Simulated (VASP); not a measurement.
# Zr3MoS2 (an interface model) in VASP: a series of runs

The runs below take Zr3MoS2 (an interface model) through single point, with PBEsol.

Program: VASP 6.6.1. These are calculated values, not measurements. Logs are shortened: lines on timing, memory, paths and dates and some standing lists are left out, and cuts for length are marked.

## 1. The cell of the first run

The cell holds layers of an interface, 6 atoms: a = 3.141 Å, b = 3.141 Å, c = 25.426 Å, α = 90.00°, β = 90.00°, γ = 120.00°.

## 2. Single point, PBEsol

File INCAR:

```
SYSTEM = Zr3MoS2
PREC = Accurate
ENCUT = 400
EDIFF = 1E-6
ISMEAR = 1
SIGMA = 0.1
LREAL = .FALSE.
LASPH = .TRUE.
NELM = 120
ALGO = Normal
ISIF = 2
LWAVE = .FALSE.
LCHARG = .FALSE.
LDIPOL = .TRUE.
IDIPOL = 3
DIPOL = 0.5 0.5 0.508
GGA = PS
NBANDS = 40
GGA_COMPAT = .FALSE.
NELMDL = -8
```

File KPOINTS:

```
Automatic mesh
0
G
  12 12 1
  0 0 0
```

File POSCAR:

```
Zr3MoS2
1.0
    3.1406560129      0.0000000000      0.0000000000
   -1.5703280064      2.7198878918      0.0000000000
    0.0000000000      0.0000000000     25.4260974251
Zr S Mo
3 2 1
Direct
    0.3333333333      0.6666666667      0.2753076842
    0.6666666667      0.3333333333      0.3725942691
    0.3333333333      0.6666666667      0.4760675355
    0.3333333333      0.6666666667      0.5796657835
    0.3333333333      0.6666666667      0.7037940188
    1.0000000000      0.0000000000      0.6427109917
```

Potentials or basis: VASP PAW PBE potentials, release 64 (Zr_sv, S, Mo_sv).

On the command line:

```bash
$ cat potpaw_PBE.64/Zr_sv/POTCAR potpaw_PBE.64/S/POTCAR potpaw_PBE.64/Mo_sv/POTCAR > POTCAR
$ mpirun -np 1 vasp_std > vasp.out
```

OUTCAR:

```text
SYSTEM = Zr3MoS2
   PREC = Accurate
   ENCUT = 400
   EDIFF = 1E-6
   ISMEAR = 1
   LREAL = .FALSE.
   LASPH = .TRUE.
   NELM = 120
   ISIF = 2
   GGA = PS
   NELMDL = -8

 ion  position               nearest neighbor table
   1  0.333  0.667  0.275-   2 3.07   2 3.07   2 3.07
   2  0.667  0.333  0.373-   1 3.07   1 3.07   1 3.07   3 3.20   3 3.20   3 3.20
   3  0.333  0.667  0.476-   4 2.63   2 3.20   2 3.20   2 3.20
   4  0.333  0.667  0.580-   6 2.42   6 2.42   6 2.42   3 2.63
   5  0.333  0.667  0.704-   6 2.39   6 2.39   6 2.39
   6  0.000  0.000  0.643-   5 2.39   5 2.39   5 2.39   4 2.42   4 2.42   4 2.42

  LATTYP: Found a hexagonal cell.
 ALAT       =     3.1406560129
 C/A-ratio  =     8.0957918730

  Lattice vectors:

 A1 = (   3.1406560129,   0.0000000000,   0.0000000000)
 A2 = (  -1.5703280064,   2.7198878918,   0.0000000000)
 A3 = (   0.0000000000,   0.0000000000,  25.4260974251)

Analysis of symmetry for initial positions (statically):
=====================================================================
 Subroutine PRICEL returns:
 Original cell was already a primitive cell.

 Routine SETGRP: Setting up the symmetry group for a
 hexagonal supercell.

 Subroutine GETGRP returns: Found  6 space group operations
 (whereof  6 operations were pure point group operations)
 out of a pool of 24 trial point group operations.

The static configuration has the point symmetry C_3v.

Analysis of symmetry for dynamics (positions and initial velocities):
=====================================================================
 Subroutine PRICEL returns:
 Original cell was already a primitive cell.

 Routine SETGRP: Setting up the symmetry group for a
 hexagonal supercell.

 Subroutine GETGRP returns: Found  6 space group operations
 (whereof  6 operations were pure point group operations)
 out of a pool of 24 trial point group operations.

The dynamic configuration has the point symmetry C_3v.

 Subroutine INISYM returns: Found  6 space group operations
 (whereof  6 operations are pure point group operations),
 and found     1 'primitive' translations

----------------------------------------------------------------------------------------

                                     Primitive cell

  volume of cell :     217.1956

  direct lattice vectors                    reciprocal lattice vectors
     3.140656013  0.000000000  0.000000000     0.318404816  0.183831106  0.000000000
    -1.570328006  2.719887892  0.000000000     0.000000000  0.367662212  0.000000000
     0.000000000  0.000000000 25.426097425     0.000000000  0.000000000  0.039329669

  length of vectors
     3.140656013  3.140656013 25.426097425     0.367662212  0.367662212  0.039329669

  position of ions in fractional coordinates (direct lattice)
     0.333333333  0.666666667  0.275307684
     0.666666667  0.333333333  0.372594269
     0.333333333  0.666666667  0.476067536
     0.333333333  0.666666667  0.579665783
     0.333333333  0.666666667  0.703794019
     0.000000000  0.000000000  0.642710992

  ion indices of the primitive-cell ions
   primitive index   ion index
                 1           1
                 2           2
                 3           3
                 4           4
                 5           5
                 6           6

----------------------------------------------------------------------------------------

 KPOINTS: Automatic mesh

Automatic generation of k-mesh.
 Grid dimensions read from file:
 generate k-points for:   12   12    1

 Generating k-lattice:

  Cartesian coordinates                     Fractional coordinates (reciprocal lattice)
     0.026533735  0.015319259  0.000000000     0.083333333  0.000000000  0.000000000
     0.000000000  0.030638518  0.000000000     0.000000000  0.083333333  0.000000000
     0.000000000  0.000000000  0.039329669     0.000000000  0.000000000  1.000000000

  Length of vectors
     0.030638518  0.030638518  0.039329669

  Shift w.r.t. Gamma in fractional coordinates (k-lattice)
     0.000000000  0.000000000  0.000000000

 Subroutine IBZKPT returns following result:
 ===========================================

 Found     19 irreducible k-points:

 Following reciprocal coordinates:
            Coordinates               Weight
  0.000000  0.000000  0.000000      1.000000
  0.083333  0.000000  0.000000      6.000000
  0.166667  0.000000  0.000000      6.000000
  0.250000  0.000000  0.000000      6.000000
  0.333333  0.000000  0.000000      6.000000
  0.416667  0.000000  0.000000      6.000000
[... 11 lines left out ...]
  0.333333  0.250000  0.000000     12.000000
  0.333333  0.333333  0.000000      2.000000
   k-points           NKPTS =     19   k-points in BZ     NKDIM =     19   number of bands    NBANDS=     40
   number of dos      NEDOS =    301   number of ions     NIONS =      6
   total plane-waves  NPLWV =  67200
   dimension x,y,z NGX =    20 NGY =   20 NGZ =  168
   dimension x,y,z NGXF=    40 NGYF=   40 NGZF=  336
   ions per type =               3   2   1
   NGX,Y,Z   is equivalent  to a cutoff of  10.59, 10.59, 10.98 a.u.
   NGXF,Y,Z  is equivalent  to a cutoff of  21.17, 21.17, 21.97 a.u.
 SYSTEM =  Zr3MoS2
   PREC   = accura    normal or accurate (medium, high low for compatibility)
   ISTART =      0    job   : 0-new  1-cont  2-samecut
   ICHARG =      2    charge: 1-file 2-atom 10-const
   ISPIN  =      1    spin polarized calculation?
   LNONCOLLINEAR =      F non collinear calculations
   LSORBIT =      F    spin-orbit coupling
   LASPH  =      T    aspherical Exc in radial PAW
   ENCUT  =  400.0 eV  29.40 Ry    5.42 a.u.   5.12  5.12 41.46*2*pi/ulx,y,z
   NELM   =    120;   NELMIN=  2; NELMDL= -8     # of ELM steps
   EDIFF  = 0.1E-05   stopping-criterion for ELM
   LREAL  =      F    real-space projection
   EDIFFG = 0.1E-04   stopping-criterion for IOM
   NSW    =      0    number of steps for IOM
   IBRION =     -1    ionic relax: 0-MD 1-quasi-New 2-CG
   NFREE  =      0    steps in history (QN), initial steepest desc. (CG)
   ISIF   =      2    stress and relaxation
   ISYM   =      2    0-nonsym 1-usesym 2-fastsym
   POTIM  = 0.5000    time-step for ionic-motion
   TEBEG  =    0.0;   TEEND  =   0.0 temperature during run
   PSTRESS=    0.0 pullay stress
   NELECT =      62.0000    total number of electrons
   NUPDOWN=      -1.0000    fix difference up-down
   EMIN   =  10.00;   EMAX   =-10.00  energy-range for DOS
   EFERMI =   0.00;   METHOD = LEGACY
   ISMEAR =     1;   SIGMA  =   0.10  broadening in eV -4-tet -1-fermi 0-gaus
   EFERMI_NEDOS =   21; number of points for ismear=-14 and -15
   IALGO  =     38    algorithm
   IMIX   =      4    mixing-type and parameters
     AMIX     =   0.40;   BMIX     =  1.00
     AMIX_MAG =   1.60;   BMIX_MAG =  1.00
  volume/ion in A,a.u.               =      36.20       244.28
  Fermi-wavevector in a.u.,A,eV,Ry     =   1.077925  2.036982 15.808900  1.161921
  Thomas-Fermi vector in A             =   2.213849
   LORBIT       =      0    0 simple, 1 ext, 2 COOP (PROOUT), +10 PAW based schemes
   GGA     = PS    functional components
   LHFCALC =     F    Hartree Fock is set to
   AEXX    =    0.0000 exact exchange contribution
   IVDW    =     0    specifies the selected vdW correction
   LEPSILON=     F    determine dielectric tensor
   LRPA    =     F    only Hartree local field effects (RPA)
 non-spin polarized calculation
 Methfessel and Paxton  Order N= 1 SIGMA  =   0.10
  energy-cutoff  :      400.00
  volume of cell :      217.20
 maximum number of plane-waves:      3969
   NGX = 11   NGY = 11   NGZ = 83

 dipolmoment           0.000000      0.000000     -0.002407 electrons x Angstroem

 number of electron      62.0000002 magnetization

 dipolmoment           0.000000      0.000000      0.018348 electrons x Angstroem

 Free energy of the ion-electron system (eV)
  ---------------------------------------------------
  ext. energy  EPLUGINS =         0.00000000
  ---------------------------------------------------
  free energy    TOTEN  =       -49.55437835 eV

  energy without entropy =      -49.55756742  energy(sigma->0) =      -49.55544137

 E-fermi :   2.7903     XC(G=0):  -6.7264

 val. band max:        2.7618086947   @ k =   0.0000   0.0000   0.0000
 cond. band min:       2.8291643847   @ k =   0.2500   0.0000   0.0000
 fundamental gap:      0.0673556900
 Fermi energy:         2.7903362999

 k-point     1 :       0.0000    0.0000    0.0000
  band No.  band energies     occupation
      1     -59.0024      2.00000
      2     -45.8254      2.00000
      3     -45.7359      2.00000
      4     -45.4090      2.00000
      5     -33.1996      2.00000
      6     -32.9666      2.00000
[... 32 lines left out ...]
     39       4.3380     -0.00000
     40       4.7229     -0.00000

 k-point     2 :       0.0833    0.0000    0.0000
  band No.  band energies     occupation
      1     -58.9993      2.00000
      2     -45.8170      2.00000
      3     -45.7278      2.00000
      4     -45.4017      2.00000
      5     -33.1936      2.00000
      6     -32.9962      2.00000
[... 32 lines left out ...]
     39       4.4837     -0.00000
     40       4.5183     -0.00000

 k-point     3 :       0.1667    0.0000    0.0000
  band No.  band energies     occupation
      1     -58.9910      2.00000
      2     -45.7938      2.00000
      3     -45.7056      2.00000
      4     -45.3817      2.00000
      5     -33.1776      2.00000
      6     -33.0770      2.00000
[... 638 lines left out ...]
  band No.  band energies     occupation
      1     -58.9527      2.00000
      2     -45.6858      2.00000
      3     -45.6017      2.00000
      4     -45.2888      2.00000
      5     -33.3239      2.00000
      6     -33.1921      2.00000
[... 32 lines left out ...]
     39       5.1674      0.00000
     40       6.2366      0.00000

 k-point    19 :       0.3333    0.3333    0.0000
  band No.  band energies     occupation
      1     -58.9512      2.00000
      2     -45.6815      2.00000
      3     -45.5975      2.00000
      4     -45.2850      2.00000
      5     -33.2911      2.00000
      6     -33.2431      2.00000
[... 32 lines left out ...]
     39       5.0124      0.00000
     40       6.3539      0.00000

------------------------ aborting loop because EDIFF is reached ----------------------------------------

 vacuum level on the upper side and lower side of the slab       (xc-potential included)        -0.033        -0.463

  FORCE on cell =-STRESS in cart. coord.  units (eV):
  Direction    XX          YY          ZZ          XY          YZ          ZX
  --------------------------------------------------------------------------------------
  -------------------------------------------------------------------------------------
  Total       -1.5073571     -1.5073571     -0.1441278     -0.0000000     -0.0000000     -0.0000000
  in kB      -11.1192536    -11.1192536     -1.0631811     -0.0000000     -0.0000000     -0.0000000
  external PRESSURE =      -7.7672295 kB  Pullay stress =       0.0000000 kB

 VOLUME and BASIS-vectors are now :
 -----------------------------------------------------------------------------
  energy-cutoff  :      400.00
  volume of cell :      217.20
      direct lattice vectors                 reciprocal lattice vectors
     3.140656013  0.000000000  0.000000000     0.318404816  0.183831106  0.000000000
    -1.570328006  2.719887892  0.000000000     0.000000000  0.367662212  0.000000000
     0.000000000  0.000000000 25.426097425     0.000000000  0.000000000  0.039329669

 POSITION                                       TOTAL-FORCE (eV/Angst)
 -----------------------------------------------------------------------------------
     -0.00000      1.81326      7.00000        -0.000000      0.000000     -0.004722
      1.57033      0.90663      9.47362         0.000000     -0.000000      0.001089
     -0.00000      1.81326     12.10454         0.000000     -0.000000     -0.012434
     -0.00000      1.81326     14.73864         0.000000     -0.000000      0.001216
     -0.00000      1.81326     17.89474        -0.000000      0.000000      0.002219
      0.00000      0.00000     16.34163        -0.000000      0.000000      0.012631
 -----------------------------------------------------------------------------------
    total drift:                               -0.000000     -0.000000      0.001296

  FREE ENERGIE OF THE ION-ELECTRON SYSTEM (eV)
  ---------------------------------------------------
  free  energy   TOTEN  =       -49.5543783458 eV

  energy  without entropy=      -49.5575674181  energy(sigma->0) =      -49.55544137

 vacuum level on the upper side and lower side of the slab         7.404         6.965
```

Wall time 5.7 min (1 thread of Intel Xeon 8481C, shared host); peak memory 0.3 GiB.

What came out:

* Free energy: -49.5544 eV
* Largest force: 0.013 eV/Å
* Band gap on the k mesh: zero (bands 31 and 32 overlap by 1.27 eV)

Forces in eV/Å, atoms in the order of the input:
```
Zr   0.000  0.000 -0.005
Zr   0.000  0.000  0.001
Zr   0.000  0.000 -0.012
S    0.000  0.000  0.001
S    0.000  0.000  0.002
Mo   0.000  0.000  0.013
```

Caveat: the PAW data sets were made with another functional, which shifts forces and pressure a little.

## 3. Single point, PBEsol

File INCAR:

```
PREC     = Accurate       # precision mode
ENCUT    = 400            # plane-wave cutoff, eV
EDIFF    = 1E-6           # SCF threshold, eV
ISMEAR   = 1              # smearing method
SIGMA    = 0.1            # smearing width, eV
LREAL    = F              # projectors in reciprocal space
LASPH    = T              # aspherical terms in the spheres
NELM     = 120            # most SCF steps
ALGO     = Normal         # electronic algorithm
ISIF     = 2              # what is computed and relaxed
LWAVE    = F              # write WAVECAR
LCHARG   = F              # write CHGCAR
LDIPOL   = T            
IDIPOL   = 3            
DIPOL    = 0.5 0.5 0.508
GGA      = PS             # functional
NBANDS   = 40             # bands
GGA_COMPAT= F            
NELMDL   = -8
```

File KPOINTS:

```
Automatic mesh
0
Gamma
  8 8 1
```

File POSCAR:

```
Zr3MoS2
1.0
    3.1406560129      0.0000000000      0.0000000000
   -1.5703280064      2.7198878918      0.0000000000
    0.0000000000      0.0000000000     25.4260974251
Zr S Mo
3 2 1
Direct
    0.3333333333      0.6666666667      0.2753076842
    0.6666666667      0.3333333333      0.3724659667
    0.3333333333      0.6666666667      0.4756070561
    0.3333333333      0.6666666667      0.5793245651
    0.3333333333      0.6666666667      0.7033932432
    1.0000000000      0.0000000000      0.6423148314
```

Potentials or basis: VASP PAW PBE potentials, release 64 (Zr_sv, S, Mo_sv).

On the command line:

```bash
$ cat potpaw_PBE.64/Zr_sv/POTCAR potpaw_PBE.64/S/POTCAR potpaw_PBE.64/Mo_sv/POTCAR > POTCAR
$ mpirun -np 1 vasp_std > vasp.out
```

OUTCAR:

```text
PREC = Accurate
   ENCUT = 400
   EDIFF = 1E-6
   ISMEAR = 1
   LREAL = F
   LASPH = T
   NELM = 120
   ISIF = 2
   GGA = PS
   NELMDL = -8

 ion  position               nearest neighbor table
   1  0.333  0.667  0.275-   2 3.06   2 3.06   2 3.06
   2  0.667  0.333  0.372-   1 3.06   1 3.06   1 3.06   3 3.19   3 3.19   3 3.19
   3  0.333  0.667  0.476-   4 2.64   2 3.19   2 3.19   2 3.19
   4  0.333  0.667  0.579-   6 2.42   6 2.42   6 2.42   3 2.64
   5  0.333  0.667  0.703-   6 2.39   6 2.39   6 2.39
   6  0.000  0.000  0.642-   5 2.39   5 2.39   5 2.39   4 2.42   4 2.42   4 2.42

  LATTYP: Found a hexagonal cell.
 ALAT       =     3.1406560129
 C/A-ratio  =     8.0957918730

  Lattice vectors:

 A1 = (   3.1406560129,   0.0000000000,   0.0000000000)
 A2 = (  -1.5703280064,   2.7198878918,   0.0000000000)
 A3 = (   0.0000000000,   0.0000000000,  25.4260974251)

Analysis of symmetry for initial positions (statically):
=====================================================================
 Subroutine PRICEL returns:
 Original cell was already a primitive cell.

[... 173 lines left out ...]
 k-point     1 :       0.0000    0.0000    0.0000
  band No.  band energies     occupation
      1     -59.0069      2.00000
      2     -45.7961      2.00000
      3     -45.7098      2.00000
      4     -45.3777      2.00000
      5     -33.2053      2.00000
      6     -32.9710      2.00000
[... 419 lines left out ...]
     39       5.2280      0.00000
     40       6.3067      0.00000

------------------------ aborting loop because EDIFF is reached ----------------------------------------

 vacuum level on the upper side and lower side of the slab       (xc-potential included)        -0.093        -0.548

  FORCE on cell =-STRESS in cart. coord.  units (eV):
  Direction    XX          YY          ZZ          XY          YZ          ZX
  --------------------------------------------------------------------------------------
  -------------------------------------------------------------------------------------
  Total       -1.1817745     -1.1817745     -0.1228369     -0.0000000      0.0000000      0.0000000
  in kB       -8.7175433     -8.7175433     -0.9061255     -0.0000000      0.0000000      0.0000000
  external PRESSURE =      -6.1137373 kB  Pullay stress =       0.0000000 kB

 VOLUME and BASIS-vectors are now :
 -----------------------------------------------------------------------------
  energy-cutoff  :      400.00
  volume of cell :      217.20
      direct lattice vectors                 reciprocal lattice vectors
     3.140656013  0.000000000  0.000000000     0.318404816  0.183831106  0.000000000
    -1.570328006  2.719887892  0.000000000     0.000000000  0.367662212  0.000000000
     0.000000000  0.000000000 25.426097425     0.000000000  0.000000000  0.039329669

 POSITION                                       TOTAL-FORCE (eV/Angst)
 -----------------------------------------------------------------------------------
     -0.00000      1.81326      7.00000         0.000000     -0.000000     -0.004826
      1.57033      0.90663      9.47036        -0.000000     -0.000000      0.000042
     -0.00000      1.81326     12.09283         0.000000     -0.000000     -0.013471
     -0.00000      1.81326     14.72996        -0.000000     -0.000000     -0.000224
     -0.00000      1.81326     17.88455        -0.000000      0.000000      0.011938
      0.00000      0.00000     16.33156        -0.000000     -0.000000      0.006542
 -----------------------------------------------------------------------------------
    total drift:                               -0.000000     -0.000000     -0.001229

  FREE ENERGIE OF THE ION-ELECTRON SYSTEM (eV)
  ---------------------------------------------------
  free  energy   TOTEN  =       -49.5436644367 eV

  energy  without entropy=      -49.5458337314  energy(sigma->0) =      -49.54438753

 vacuum level on the upper side and lower side of the slab         7.331         6.864
```

stdout:

```text
POSCAR found type information on POSCAR ZrS Mo
 POSCAR found :  3 types and       6 ions
 scaLAPACK will be used
 -----------------------------------------------------------------------------
|                                                                             |
|                                                                             |
|     You enforced a specific xc type in the INCAR file but a different       |
|     I HOPE YOU KNOW WHAT YOU ARE DOING!                                     |
|                                                                             |
 -----------------------------------------------------------------------------

 LDA part: xc-table for (Slater+PW92), standard interpolation
 POSCAR, INCAR and KPOINTS ok, starting setup
 FFT: planning ... GRIDC
 FFT: planning ... GRID_SOFT
 FFT: planning ... GRID
 WAVECAR not read
 entering main loop
```

It took 5 min on 1 thread of Intel Xeon 8481C, shared host; peak memory 0.27 GiB.

What came out:

| Property | Result |
| --- | --- |
| Free energy | -49.5437 eV |
| Largest force | 0.013 eV/Å |
| Band gap on the k mesh | zero (bands 31 and 32 overlap by 1.18 eV) |

Forces on the atoms (eV/Å):
```
Zr   0.000  0.000 -0.005
Zr   0.000  0.000  0.000
Zr   0.000  0.000 -0.013
S    0.000  0.000  0.000
S    0.000  0.000  0.012
Mo   0.000  0.000  0.007
```

Levels at points of the mesh, in eV from the Fermi level:
```tsv
k point	band 28	band 29	band 30	band 31	band 32	band 33	band 34	band 35
(0.00, 0.00, 0.00)	-1.49	0.00	0.69	1.07	1.07	1.13	1.19	1.19
(0.50, 0.00, 0.00)	-1.99	-1.46	-0.86	-0.05	1.14	1.21	1.41	1.58
```

Caveat: the PAW data sets were made with another functional, which shifts forces and pressure a little.

The gap in the log of VASP goes by the Fermi energy; the results here count the filled bands.